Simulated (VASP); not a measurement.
# Cu (Fm-3m) in VASP: notebook

Cu is run at these levels: PBEsol; tasks: single point, relaxation of cell and atoms.

Program: VASP 6.6.1. These are calculated values, not measurements. Logs are shortened: lines on timing, memory, paths and dates and some standing lists are left out, and cuts for length are marked.

## (1) The cell of the first run

Symmetry: Fm-3m, No. 225, cubic system. The conventional cell has a = 3.564 Å, b = 3.564 Å, c = 3.564 Å, α = 90.00°, β = 90.00°, γ = 90.00°. Within 3.3 Å of Cu (site symmetry m-3m) lie 12 Cu at 2.52 Å.

## (2) Single point, PBEsol

INCAR

```
SYSTEM = Cu
PREC = Accurate
ENCUT = 600
EDIFF = 1E-6
ISMEAR = -1
SIGMA = 0.05
LREAL = .FALSE.
LASPH = .TRUE.
NELM = 120
ALGO = Normal
ISIF = 2
LWAVE = .FALSE.
LCHARG = .FALSE.
GGA = PS
NBANDS = 12
GGA_COMPAT = .FALSE.
```

KPOINTS

```
Automatic mesh
0
G
  16 16 16
  0 0 0
```

POSCAR

```
Cu
1.0
    1.7820775733      1.7820775733      0.0000000000
   -1.7820775733      1.7820775733      0.0000000000
    0.0000000000      1.7820775733      1.7820775733
Cu
1
Direct
    0.0000000000      0.0000000000      0.0000000000
```

Potentials or basis: VASP PAW PBE potentials, release 64 (Cu).

The run is started by

```bash
> cat potpaw_PBE.64/Cu/POTCAR > POTCAR
> mpirun -np 1 vasp_std > vasp.out
```

OUTCAR:

```text
SYSTEM = Cu
   PREC = Accurate
   ENCUT = 600
   EDIFF = 1E-6
   ISMEAR = -1
   LREAL = .FALSE.
   LASPH = .TRUE.
   NELM = 120
   ISIF = 2
   GGA = PS

 ion  position               nearest neighbor table
   1  0.000  0.000  0.000-

  LATTYP: Found a face centered cubic cell.
 ALAT       =     3.5641551466

  Lattice vectors:

 A1 = (   0.0000000000,   1.7820775733,   1.7820775733)
 A2 = (   1.7820775733,   0.0000000000,   1.7820775733)
 A3 = (   1.7820775733,   1.7820775733,   0.0000000000)

Analysis of symmetry for initial positions (statically):
=====================================================================
 Subroutine PRICEL returns:
 Original cell was already a primitive cell.

 Routine SETGRP: Setting up the symmetry group for a
 face centered cubic supercell.

 Subroutine GETGRP returns: Found 48 space group operations
 (whereof 48 operations were pure point group operations)
 out of a pool of 48 trial point group operations.

The static configuration has the point symmetry O_h .

Analysis of symmetry for dynamics (positions and initial velocities):
=====================================================================
 Subroutine PRICEL returns:
 Original cell was already a primitive cell.

 Routine SETGRP: Setting up the symmetry group for a
 face centered cubic supercell.

 Subroutine GETGRP returns: Found 48 space group operations
 (whereof 48 operations were pure point group operations)
 out of a pool of 48 trial point group operations.

The dynamic configuration has the point symmetry O_h .

 Subroutine INISYM returns: Found 48 space group operations
 (whereof 48 operations are pure point group operations),
 and found     1 'primitive' translations

----------------------------------------------------------------------------------------

                                     Primitive cell

  volume of cell :      11.3190

  direct lattice vectors                    reciprocal lattice vectors
     1.782077573  1.782077573  0.000000000     0.280571400  0.280571400 -0.280571400
    -1.782077573  1.782077573  0.000000000    -0.280571400  0.280571400 -0.280571400
     0.000000000  1.782077573  1.782077573     0.000000000  0.000000000  0.561142800

  length of vectors
     2.520238273  2.520238273  2.520238273     0.485963920  0.485963920  0.561142800

  position of ions in fractional coordinates (direct lattice)
     0.000000000  0.000000000  0.000000000

  ion indices of the primitive-cell ions
   primitive index   ion index
                 1           1

----------------------------------------------------------------------------------------

 KPOINTS: Automatic mesh

Automatic generation of k-mesh.
 Grid dimensions read from file:
 generate k-points for:   16   16   16

 Generating k-lattice:

  Cartesian coordinates                     Fractional coordinates (reciprocal lattice)
     0.017535713  0.017535713 -0.017535713     0.062500000  0.000000000  0.000000000
    -0.017535713  0.017535713 -0.017535713     0.000000000  0.062500000  0.000000000
     0.000000000  0.000000000  0.035071425     0.000000000  0.000000000  0.062500000

  Length of vectors
     0.030372745  0.030372745  0.035071425

  Shift w.r.t. Gamma in fractional coordinates (k-lattice)
     0.000000000  0.000000000  0.000000000

 Subroutine IBZKPT returns following result:
 ===========================================

 Found    145 irreducible k-points:

 Following reciprocal coordinates:
            Coordinates               Weight
  0.000000  0.000000  0.000000      1.000000
  0.062500  0.000000  0.000000      8.000000
  0.125000  0.000000  0.000000      8.000000
  0.187500  0.000000  0.000000      8.000000
  0.250000  0.000000  0.000000      8.000000
  0.312500  0.000000  0.000000      8.000000
[... 16 lines left out ...]
 -0.125000  0.062500  0.000000     24.000000
 -0.062500  0.062500  0.000000      6.000000
 [... further k-points ...]
   k-points           NKPTS =    145   k-points in BZ     NKDIM =    145   number of bands    NBANDS=     12
   number of dos      NEDOS =    301   number of ions     NIONS =      1
   total plane-waves  NPLWV =   8000
   dimension x,y,z NGX =    20 NGY =   20 NGZ =   20
   dimension x,y,z NGXF=    40 NGYF=   40 NGZF=   40
   ions per type =               1
   NGX,Y,Z   is equivalent  to a cutoff of  13.19, 13.19, 13.19 a.u.
   NGXF,Y,Z  is equivalent  to a cutoff of  26.39, 26.39, 26.39 a.u.
 SYSTEM =  Cu
   PREC   = accura    normal or accurate (medium, high low for compatibility)
   ISTART =      0    job   : 0-new  1-cont  2-samecut
   ICHARG =      2    charge: 1-file 2-atom 10-const
   ISPIN  =      1    spin polarized calculation?
   LNONCOLLINEAR =      F non collinear calculations
   LSORBIT =      F    spin-orbit coupling
   LASPH  =      T    aspherical Exc in radial PAW
   ENCUT  =  600.0 eV  44.10 Ry    6.64 a.u.   5.03  5.03  5.03*2*pi/ulx,y,z
   NELM   =    120;   NELMIN=  2; NELMDL= -5     # of ELM steps
   EDIFF  = 0.1E-05   stopping-criterion for ELM
   LREAL  =      F    real-space projection
   EDIFFG = 0.1E-04   stopping-criterion for IOM
   NSW    =      0    number of steps for IOM
   IBRION =     -1    ionic relax: 0-MD 1-quasi-New 2-CG
   NFREE  =      0    steps in history (QN), initial steepest desc. (CG)
   ISIF   =      2    stress and relaxation
   ISYM   =      2    0-nonsym 1-usesym 2-fastsym
   POTIM  = 0.5000    time-step for ionic-motion
   TEBEG  =    0.0;   TEEND  =   0.0 temperature during run
   PSTRESS=    0.0 pullay stress
   NELECT =      11.0000    total number of electrons
   NUPDOWN=      -1.0000    fix difference up-down
   EMIN   =  10.00;   EMAX   =-10.00  energy-range for DOS
   EFERMI =   0.00;   METHOD = LEGACY
   ISMEAR =    -1;   SIGMA  =   0.05  broadening in eV -4-tet -1-fermi 0-gaus
   EFERMI_NEDOS =   21; number of points for ismear=-14 and -15
   IALGO  =     38    algorithm
   IMIX   =      4    mixing-type and parameters
     AMIX     =   0.40;   BMIX     =  1.00
     AMIX_MAG =   1.60;   BMIX_MAG =  1.00
  volume/ion in A,a.u.               =      11.32        76.38
  Fermi-wavevector in a.u.,A,eV,Ry     =   1.621570  3.064324 35.776388  2.629490
  Thomas-Fermi vector in A             =   2.715325
   LORBIT       =      0    0 simple, 1 ext, 2 COOP (PROOUT), +10 PAW based schemes
   GGA     = PS    functional components
   LHFCALC =     F    Hartree Fock is set to
   AEXX    =    0.0000 exact exchange contribution
   IVDW    =     0    specifies the selected vdW correction
   LEPSILON=     F    determine dielectric tensor
   LRPA    =     F    only Hartree local field effects (RPA)
 non-spin polarized calculation
  energy-cutoff  :      600.00
  volume of cell :       11.32
 maximum number of plane-waves:       391
   NGX =  9   NGY =  9   NGZ =  9

 number of electron      11.0000013 magnetization

 Free energy of the ion-electron system (eV)
  ---------------------------------------------------
  ext. energy  EPLUGINS =         0.00000000
  ---------------------------------------------------
  free energy    TOTEN  =        -4.30965215 eV

  energy without entropy =       -4.30711425  energy(sigma->0) =       -4.30838320

 E-fermi :   7.9012     XC(G=0): -13.1574

 val. band max:        7.8869517229   @ k =  -0.4375   0.1875   0.0625
 cond. band min:       7.9617037289   @ k =  -0.3750   0.3125   0.1250
 fundamental gap:      0.0747520060
 Fermi energy:         7.9011853923

 k-point     1 :       0.0000    0.0000    0.0000
  band No.  band energies     occupation
      1      -1.7811      2.00000
      2       4.7796      2.00000
      3       4.7796      2.00000
      4       4.7796      2.00000
      5       5.6684      2.00000
      6       5.6684      2.00000
      7      30.8593      0.00000
      8      33.8061      0.00000
      9      33.8061      0.00000
     10      33.8061      0.00000
     11      36.3247      0.00000
     12      36.3247      0.00000

 k-point     2 :       0.0625    0.0000    0.0000
  band No.  band energies     occupation
      1      -1.6344      2.00000
      2       4.7469      2.00000
      3       4.8083      2.00000
      4       4.8083      2.00000
      5       5.6568      2.00000
      6       5.6568      2.00000
      7      30.0567      0.00000
      8      32.1967      0.00000
      9      33.3562      0.00000
     10      33.3562      0.00000
     11      36.9742      0.00000
     12      36.9742      0.00000

 k-point     3 :       0.1250    0.0000    0.0000
  band No.  band energies     occupation
      1      -1.2007      2.00000
      2       4.6605      2.00000
      3       4.8795      2.00000
      4       4.8795      2.00000
      5       5.6365      2.00000
      6       5.6365      2.00000
      7      27.1806      0.00000
      8      31.5818      0.00000
      9      32.5899      0.00000
     10      32.5899      0.00000
     11      38.1953      0.00000
     12      38.2186      0.00000

 k-point     4 :       0.1875    0.0000    0.0000
  band No.  band energies     occupation
      1      -0.5034      2.00000
      2       4.5561      2.00000
      3       4.9449      2.00000
      4       4.9449      2.00000
      5       5.6525      2.00000
      6       5.6525      2.00000
      7      23.8965      0.00000
      8      31.2476      0.00000
      9      31.9017      0.00000
     10      31.9017      0.00000
     11      38.1597      0.00000
     12      38.4801      0.00000

 k-point     5 :       0.2500    0.0000    0.0000
  band No.  band energies     occupation
      1       0.4014      2.00000
      2       4.5013      2.00000
      3       4.9476      2.00000
      4       4.9476      2.00000
      5       5.7540      2.00000
      6       5.7540      2.00000
      7      20.7125      0.00000
      8      30.7859      0.00000
      9      31.3655      0.00000
     10      31.3655      0.00000
     11      37.0937      0.00000
     12      37.0937      0.00000
[... 228 lines left out ...]
      1       0.2013      2.00000
      2       4.4470      2.00000
      3       4.9639      2.00000
      4       4.9987      2.00000
      5       5.6211      2.00000
      6       5.8264      2.00000
      7      21.8550      0.00000
      8      29.5348      0.00000
      9      29.9631      0.00000
     10      33.9474      0.00000
     11      35.1637      0.00000
     12      38.8111      0.00000

 k-point    22 :      -0.1875    0.0625    0.0000
  band No.  band energies     occupation
      1      -0.6381      2.00000
      2       4.5339      2.00000
      3       4.9623      2.00000
      4       4.9704      2.00000
      5       5.5313      2.00000
      6       5.7372      2.00000
      7      25.0871      0.00000
      8      30.1836      0.00000
      9      30.4159      0.00000
     10      34.4913      0.00000
     11      35.6343      0.00000
     12      38.7915      0.00000

 k-point    23 :      -0.1250    0.0625    0.0000
  band No.  band energies     occupation
      1      -1.2478      2.00000
      2       4.6398      2.00000
      3       4.8918      2.00000
      4       4.8951      2.00000
      5       5.5568      2.00000
      6       5.7063      2.00000
      7      28.3236      0.00000
      8      30.9218      0.00000
      9      31.0560      0.00000
     10      33.5411      0.00000
     11      37.0368      0.00000
     12      38.8885      0.00000

 k-point    24 :      -0.0625    0.0625    0.0000
  band No.  band energies     occupation
      1      -1.5856      2.00000
      2       4.7191      2.00000
      3       4.8275      2.00000
      4       4.8275      2.00000
      5       5.6137      2.00000
      6       5.6902      2.00000
      7      30.2730      0.00000
      8      32.1346      0.00000
      9      32.1346      0.00000
     10      33.0128      0.00000
     11      37.3288      0.00000
     12      38.0656      0.00000

 [... further k-points ...]

------------------------ aborting loop because EDIFF is reached ----------------------------------------

  FORCE on cell =-STRESS in cart. coord.  units (eV):
  Direction    XX          YY          ZZ          XY          YZ          ZX
  --------------------------------------------------------------------------------------
  -------------------------------------------------------------------------------------
  Total        0.0582902      0.0582902      0.0582902      0.0000000      0.0000000     -0.0000000
  in kB        8.2508081      8.2508081      8.2508081      0.0000000      0.0000000     -0.0000000
  external PRESSURE =       8.2508081 kB  Pullay stress =       0.0000000 kB

 VOLUME and BASIS-vectors are now :
 -----------------------------------------------------------------------------
  energy-cutoff  :      600.00
  volume of cell :       11.32
      direct lattice vectors                 reciprocal lattice vectors
     1.782077573  1.782077573  0.000000000     0.280571400  0.280571400 -0.280571400
    -1.782077573  1.782077573  0.000000000    -0.280571400  0.280571400 -0.280571400
     0.000000000  1.782077573  1.782077573     0.000000000  0.000000000  0.561142800

 POSITION                                       TOTAL-FORCE (eV/Angst)
 -----------------------------------------------------------------------------------
      0.00000      0.00000      0.00000        -0.000000     -0.000000      0.000000
 -----------------------------------------------------------------------------------
    total drift:                               -0.000000      0.000000     -0.000000

  FREE ENERGIE OF THE ION-ELECTRON SYSTEM (eV)
  ---------------------------------------------------
  free  energy   TOTEN  =        -4.3096521474 eV

  energy  without entropy=       -4.3071142503  energy(sigma->0) =       -4.30838320
```

Run time: 22 s. Hardware: 1 thread of Intel Xeon 8481C, shared host; peak memory 0.14 GiB.

What came out:

| Property | Result |
| --- | --- |
| Free energy | -4.3097 eV |
| Pressure | 0.8 GPa |
| Band gap on the k mesh | zero (an odd number of electrons rules out a gap without spin polarisation) |

Levels at points of the mesh, in eV from the Fermi level:
```tsv
k point	band 3	band 4	band 5	band 6	band 7	band 8	band 9	band 10
(0.00, 0.00, 0.00)	-3.12	-3.12	-2.23	-2.23	22.96	25.90	25.90	25.90
(0.50, 0.00, 0.00)	-3.16	-1.63	-1.63	-1.13	3.99	21.43	22.72	22.72
(0.50, 0.50, 0.00)	-1.64	-1.48	-1.48	1.46	7.43	13.40	13.40	18.03
```

Caveat: the PAW data sets were made with another functional, which shifts forces and pressure a little.

## (3) Relaxation of cell and atoms, PBEsol

This run uses another cell than the first one, of 11.81 Å³/atom.

INCAR

```
ALGO = Normal
EDIFF = 1E-7
EDIFFG = -0.002
ENCUT = 600
GGA = PS
GGA_COMPAT = False
IBRION = 2
ISIF = 3
ISMEAR = -1
LASPH = True
LCHARG = False
LREAL = False
LWAVE = False
NELM = 120
NELMIN = 4
NSW = 100
PREC = Accurate
SIGMA = 0.05
```

KPOINTS

```
k-points
0
Gamma
  16 16 16
```

POSCAR

```
Cu
1.0
    1.8075000000      1.8075000000      0.0000000000
   -1.8075000000      1.8075000000      0.0000000000
    0.0000000000      1.8075000000      1.8075000000
Cu
1
Direct
    0.0000000000      0.0000000000      0.0000000000
```

Potentials or basis: VASP PAW PBE potentials, release 64 (Cu).

The run is started by

```bash
> cat potpaw_PBE.64/Cu/POTCAR > POTCAR
> mpirun -np 1 vasp_std > vasp.out
```

Run time: 52 s. Hardware: 1 thread of Intel Xeon (Emerald Rapids), shared host; peak memory 0.14 GiB.

The run converged. Its results:

```
Free energy                           : -4.3099 eV
Relaxed volume                        : 11.37 Å³/atom
Relaxed cell                          : a = 2.524 Å, b = 2.524 Å, c = 2.524 Å, α = 60.00°, β = 60.00°, γ = 90.00°
Space group after relaxing (to 0.1 Å) : Fm-3m (No. 225)
Energy gained by relaxing             : 8.1 meV/atom
Ionic steps                           : 3
Pressure after relaxing               : 0.0 GPa
Band gap on the k mesh                : zero (an odd number of electrons rules out a gap without spin polarisation)
```

The path:
```tsv
step	energy change (eV)	largest force (eV/Å)	pressure (GPa)	volume (Å³)
1	0.0000	0.0000	-5.64	11.81
2	-0.0049	0.0000	3.97	11.11
3	-0.0081	0.0000	0.01	11.37
```

Final structure:
```
Cu
1.0
     1.78482    1.78482    0.00000
    -1.78482    1.78482    0.00000
     0.00000    1.78482    1.78482
Cu
1
Direct
  0.00000 0.00000 0.00000
```

Levels at points of the mesh, in eV from the Fermi level:
| k point | band 3 | band 4 | band 5 | band 6 | band 7 | band 8 | band 9 |
| --- | --- | --- | --- | --- | --- | --- | --- |
| (0.00, 0.00, 0.00) | -3.11 | -3.11 | -2.22 | -2.22 | 22.92 | 25.83 | 25.83 |
| (0.50, 0.00, 0.00) | -3.14 | -1.62 | -1.62 | -1.11 | 3.97 | 21.40 | 22.65 |
| (0.50, 0.50, 0.00) | -1.64 | -1.47 | -1.47 | 1.46 | 7.40 | 13.37 | 13.37 |

Caveat: the PAW data sets were made with another functional, which shifts forces and pressure a little.

The gap in the log of VASP goes by the Fermi energy; the results here count the filled bands.